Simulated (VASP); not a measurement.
# OsClF in VASP: single point with PBE

Aim: the single point of OsClF with PBE.

All numbers are computed with VASP 6.6.1; they aren't measurements. Logs are shortened: lines on timing, memory, paths and dates and some standing lists are left out, and cuts for length are marked.

## (1) The cell of the first run

The cell holds a slab with vacuum, 3 atoms: a = 3.475 Å, b = 3.475 Å, c = 29.015 Å, α = 90.00°, β = 90.00°, γ = 120.00°.

## (2) Single point, PBE

File INCAR:

```
PREC = Accurate
ENCUT = 520
EDIFF = 1E-6
ISMEAR = 0
SIGMA = 0.01
LREAL = False
LASPH = True
NELM = 120
ALGO = Normal
ISIF = 2
LWAVE = False
LCHARG = False
LDIPOL = True
IDIPOL = 3
DIPOL = 0.5 0.5 0.310
GGA = PE
NBANDS = 22
GGA_COMPAT = False
NELMDL = -8
```

File KPOINTS:

```
Automatic mesh
0
Gamma
  12 12 1
```

File POSCAR:

```
OsClF
1.0
    3.4752870170      0.0000000000      0.0000000000
   -1.7376435085      3.0096868422      0.0000000000
    0.0000000000      0.0000000000     29.0149698496
Os F Cl
1 1 1
Direct
    0.0000000000      0.0000000000      0.3107366903
    0.3333333333      0.6666666667      0.3458200925
    0.6666666667      0.3333333333      0.2739973463
```

Potentials or basis: VASP PAW PBE potentials, release 64 (Os_sv_GW, F, Cl).

Started as:

```
cat potpaw_PBE.64/Os_sv_GW/POTCAR potpaw_PBE.64/F/POTCAR potpaw_PBE.64/Cl/POTCAR > POTCAR
mpirun -np 1 vasp_std > vasp.out
```

OUTCAR:

```text
PREC = Accurate
   ENCUT = 520
   EDIFF = 1E-6
   ISMEAR = 0
   LREAL = False
   LASPH = True
   NELM = 120
   ISIF = 2
   GGA = PE
   NELMDL = -8

 ion  position               nearest neighbor table
   1  0.000  0.000  0.311-   2 2.25   2 2.25   2 2.25   3 2.27   3 2.27   3 2.27
   2  0.333  0.667  0.346-   1 2.25   1 2.25   1 2.25
   3  0.667  0.333  0.274-   1 2.27   1 2.27   1 2.27

  LATTYP: Found a hexagonal cell.
 ALAT       =     3.4752870170
 C/A-ratio  =     8.3489420320

  Lattice vectors:

 A1 = (   3.4752870170,   0.0000000000,   0.0000000000)
 A2 = (  -1.7376435085,   3.0096868422,   0.0000000000)
 A3 = (   0.0000000000,   0.0000000000,  29.0149698496)

Analysis of symmetry for initial positions (statically):
=====================================================================
 Subroutine PRICEL returns:
 Original cell was already a primitive cell.

 Routine SETGRP: Setting up the symmetry group for a
 hexagonal supercell.

 Subroutine GETGRP returns: Found  6 space group operations
 (whereof  6 operations were pure point group operations)
 out of a pool of 24 trial point group operations.

The static configuration has the point symmetry C_3v.

Analysis of symmetry for dynamics (positions and initial velocities):
=====================================================================
 Subroutine PRICEL returns:
 Original cell was already a primitive cell.

 Routine SETGRP: Setting up the symmetry group for a
 hexagonal supercell.

 Subroutine GETGRP returns: Found  6 space group operations
 (whereof  6 operations were pure point group operations)
 out of a pool of 24 trial point group operations.

The dynamic configuration has the point symmetry C_3v.

 Subroutine INISYM returns: Found  6 space group operations
 (whereof  6 operations are pure point group operations),
 and found     1 'primitive' translations

----------------------------------------------------------------------------------------

                                     Primitive cell

  volume of cell :     303.4828

  direct lattice vectors                    reciprocal lattice vectors
     3.475287017  0.000000000  0.000000000     0.287746018  0.166130241  0.000000000
    -1.737643508  3.009686842  0.000000000     0.000000000  0.332260482  0.000000000
     0.000000000  0.000000000 29.014969850     0.000000000  0.000000000  0.034464968

  length of vectors
     3.475287017  3.475287017 29.014969850     0.332260482  0.332260482  0.034464968

  position of ions in fractional coordinates (direct lattice)
     0.000000000  0.000000000  0.310736690
     0.333333333  0.666666667  0.345820092
     0.666666667  0.333333333  0.273997346

  ion indices of the primitive-cell ions
   primitive index   ion index
                 1           1
                 2           2
                 3           3

----------------------------------------------------------------------------------------

 KPOINTS: Automatic mesh

Automatic generation of k-mesh.
 Grid dimensions read from file:
 generate k-points for:   12   12    1

 Generating k-lattice:

  Cartesian coordinates                     Fractional coordinates (reciprocal lattice)
     0.023978835  0.013844187  0.000000000     0.083333333  0.000000000  0.000000000
     0.000000000  0.027688373  0.000000000     0.000000000  0.083333333  0.000000000
     0.000000000  0.000000000  0.034464968     0.000000000  0.000000000  1.000000000

  Length of vectors
     0.027688373  0.027688373  0.034464968

  Shift w.r.t. Gamma in fractional coordinates (k-lattice)
     0.000000000  0.000000000  0.000000000

 Subroutine IBZKPT returns following result:
 ===========================================

 Found     19 irreducible k-points:

 Following reciprocal coordinates:
            Coordinates               Weight
  0.000000  0.000000  0.000000      1.000000
  0.083333  0.000000  0.000000      6.000000
  0.166667  0.000000  0.000000      6.000000
  0.250000  0.000000  0.000000      6.000000
  0.333333  0.000000  0.000000      6.000000
  0.416667 -0.000000  0.000000      6.000000
[... 11 lines left out ...]
  0.333333  0.250000  0.000000     12.000000
  0.333333  0.333333  0.000000      2.000000
   k-points           NKPTS =     19   k-points in BZ     NKDIM =     19   number of bands    NBANDS=     22
   number of dos      NEDOS =    301   number of ions     NIONS =      3
   total plane-waves  NPLWV = 169344
   dimension x,y,z NGX =    28 NGY =   28 NGZ =  216
   dimension x,y,z NGXF=    56 NGYF=   56 NGZF=  432
   ions per type =               1   1   1
   NGX,Y,Z   is equivalent  to a cutoff of  13.39, 13.39, 12.38 a.u.
   NGXF,Y,Z  is equivalent  to a cutoff of  26.79, 26.79, 24.75 a.u.
 SYSTEM =  unknown system
   PREC   = accura    normal or accurate (medium, high low for compatibility)
   ISTART =      0    job   : 0-new  1-cont  2-samecut
   ICHARG =      2    charge: 1-file 2-atom 10-const
   ISPIN  =      1    spin polarized calculation?
   LNONCOLLINEAR =      F non collinear calculations
   LSORBIT =      F    spin-orbit coupling
   LASPH  =      T    aspherical Exc in radial PAW
   ENCUT  =  520.0 eV  38.22 Ry    6.18 a.u.   6.46  6.46 53.95*2*pi/ulx,y,z
   NELM   =    120;   NELMIN=  2; NELMDL= -8     # of ELM steps
   EDIFF  = 0.1E-05   stopping-criterion for ELM
   LREAL  =      F    real-space projection
   EDIFFG = 0.1E-04   stopping-criterion for IOM
   NSW    =      0    number of steps for IOM
   IBRION =     -1    ionic relax: 0-MD 1-quasi-New 2-CG
   NFREE  =      0    steps in history (QN), initial steepest desc. (CG)
   ISIF   =      2    stress and relaxation
   ISYM   =      2    0-nonsym 1-usesym 2-fastsym
   POTIM  = 0.5000    time-step for ionic-motion
   TEBEG  =    0.0;   TEEND  =   0.0 temperature during run
   PSTRESS=    0.0 pullay stress
   NELECT =      30.0000    total number of electrons
   NUPDOWN=      -1.0000    fix difference up-down
   EMIN   =  10.00;   EMAX   =-10.00  energy-range for DOS
   EFERMI =   0.00;   METHOD = LEGACY
   ISMEAR =     0;   SIGMA  =   0.01  broadening in eV -4-tet -1-fermi 0-gaus
   EFERMI_NEDOS =   21; number of points for ismear=-14 and -15
   IALGO  =     38    algorithm
   IMIX   =      4    mixing-type and parameters
     AMIX     =   0.40;   BMIX     =  1.00
     AMIX_MAG =   1.60;   BMIX_MAG =  1.00
  volume/ion in A,a.u.               =     101.16       682.67
  Fermi-wavevector in a.u.,A,eV,Ry     =   0.756956  1.430439  7.795895  0.572982
  Thomas-Fermi vector in A             =   1.855193
   LORBIT       =      0    0 simple, 1 ext, 2 COOP (PROOUT), +10 PAW based schemes
   GGA     = PE    functional components
   LHFCALC =     F    Hartree Fock is set to
   AEXX    =    0.0000 exact exchange contribution
   IVDW    =     0    specifies the selected vdW correction
   LEPSILON=     F    determine dielectric tensor
   LRPA    =     F    only Hartree local field effects (RPA)
 non-spin polarized calculation
 Gauss-broadening in eV      SIGMA  =   0.01
  energy-cutoff  :      520.00
  volume of cell :      303.48
 maximum number of plane-waves:      8243
 NGX is ok and might be reduce to    28
   NGX = 13   NGY = 13   NGZ =107

 dipolmoment           0.000000      0.000000     -0.000001 electrons x Angstroem

 number of electron      30.0000003 magnetization

 dipolmoment           0.000000      0.000000      0.075562 electrons x Angstroem

 Free energy of the ion-electron system (eV)
  ---------------------------------------------------
  ext. energy  EPLUGINS =         0.00000000
  ---------------------------------------------------
  free energy    TOTEN  =       -16.27613071 eV

  energy without entropy =      -16.27613071  energy(sigma->0) =      -16.27613071

 E-fermi :  -2.8384     XC(G=0):  -2.0198

 val. band max:       -3.0981052688   @ k =   0.0833   0.0833   0.0000
 cond. band min:      -1.6881334090   @ k =   0.2500   0.1667   0.0000
 fundamental gap:      1.4099718598
 Fermi energy:        -2.8384230175

 k-point     1 :       0.0000    0.0000    0.0000
  band No.  band energies     occupation
      1     -88.5890      2.00000
      2     -48.1701      2.00000
      3     -48.1701      2.00000
      4     -47.8797      2.00000
      5     -27.4383      2.00000
      6     -21.4439      2.00000
[... 14 lines left out ...]
     21       1.7457      0.00000
     22       2.1897      0.00000

 k-point     2 :       0.0833    0.0000    0.0000
  band No.  band energies     occupation
      1     -88.5888      2.00000
      2     -48.1753      2.00000
      3     -48.1712      2.00000
      4     -47.8788      2.00000
      5     -27.4289      2.00000
      6     -21.4200      2.00000
[... 14 lines left out ...]
     21       1.9660      0.00000
     22       2.3204      0.00000

 k-point     3 :       0.1667    0.0000    0.0000
  band No.  band energies     occupation
      1     -88.5885      2.00000
      2     -48.1898      2.00000
      3     -48.1745      2.00000
      4     -47.8764      2.00000
      5     -27.4043      2.00000
      6     -21.3508      2.00000
[... 14 lines left out ...]
     21       2.4273      0.00000
     22       2.6987      0.00000
[... 351 lines left out ...]
 k-point    18 :       0.3333    0.2500    0.0000
  band No.  band energies     occupation
      1     -88.5867      2.00000
      2     -48.2334      2.00000
      3     -48.2105      2.00000
      4     -47.8655      2.00000
      5     -27.3090      2.00000
      6     -20.9512      2.00000
[... 14 lines left out ...]
     21       5.1097      0.00000
     22       5.4840      0.00000

 k-point    19 :       0.3333    0.3333    0.0000
  band No.  band energies     occupation
      1     -88.5867      2.00000
      2     -48.2259      2.00000
      3     -48.2214      2.00000
      4     -47.8652      2.00000
      5     -27.3058      2.00000
      6     -20.9326      2.00000
[... 14 lines left out ...]
     21       5.3712      0.00000
     22       6.2416      0.00000

------------------------ aborting loop because EDIFF is reached ----------------------------------------

 vacuum level on the upper side and lower side of the slab       (xc-potential included)         0.568        -0.649

  FORCE on cell =-STRESS in cart. coord.  units (eV):
  Direction    XX          YY          ZZ          XY          YZ          ZX
  --------------------------------------------------------------------------------------
  -------------------------------------------------------------------------------------
  Total        0.6239440      0.6239440      0.0217176      0.0000000      0.0000000      0.0000000
  in kB        3.2939885      3.2939885      0.1146540      0.0000000      0.0000000      0.0000000
  external PRESSURE =       2.2342103 kB  Pullay stress =       0.0000000 kB

 VOLUME and BASIS-vectors are now :
 -----------------------------------------------------------------------------
  energy-cutoff  :      520.00
  volume of cell :      303.48
      direct lattice vectors                 reciprocal lattice vectors
     3.475287017  0.000000000  0.000000000     0.287746018  0.166130241  0.000000000
    -1.737643508  3.009686842  0.000000000     0.000000000  0.332260482  0.000000000
     0.000000000  0.000000000 29.014969850     0.000000000  0.000000000  0.034464968

 POSITION                                       TOTAL-FORCE (eV/Angst)
 -----------------------------------------------------------------------------------
      0.00000      0.00000      9.01602        -0.000000      0.000000     -0.396112
     -0.00000      2.00646     10.03396         0.000000     -0.000000      0.347727
      1.73764      1.00323      7.95002         0.000000      0.000000      0.048385
 -----------------------------------------------------------------------------------
    total drift:                                0.000001     -0.000001      0.000537

  FREE ENERGIE OF THE ION-ELECTRON SYSTEM (eV)
  ---------------------------------------------------
  free  energy   TOTEN  =       -16.2761307078 eV

  energy  without entropy=      -16.2761307078  energy(sigma->0) =      -16.27613071

 vacuum level on the upper side and lower side of the slab         2.304         1.051
```

Run time: 2.5 min. Hardware: 1 thread of Intel Xeon 6975P-C (Granite Rapids), shared host; peak memory 0.49 GiB.

Results:

* Free energy: -16.2761 eV
* Largest force: 0.396 eV/Å
* Band gap on the k mesh: 1.41 eV (least direct gap 1.73 eV)

Forces in eV/Å, atoms in the order of the input:
```
Os   0.000  0.000 -0.396
F    0.000  0.000  0.348
Cl   0.000  0.000  0.048
```

Levels at points of the mesh, in eV from the valence-band top:
| k point | band 11 | band 12 | band 13 | band 14 | band 15 | band 16 | band 17 | band 18 | band 19 | band 20 |
| --- | --- | --- | --- | --- | --- | --- | --- | --- | --- | --- |
| (0.00, 0.00, 0.00) | -5.08 | -4.95 | -1.32 | -1.32 | -0.06 | 2.53 | 2.53 | 2.64 | 3.96 | 4.40 |
| (0.50, 0.00, 0.00) | -5.81 | -5.17 | -1.14 | -0.45 | -0.33 | 1.47 | 2.35 | 4.88 | 6.13 | 7.58 |

Caveat: spin-orbit coupling is left out, which moves the levels of the heavy elements.
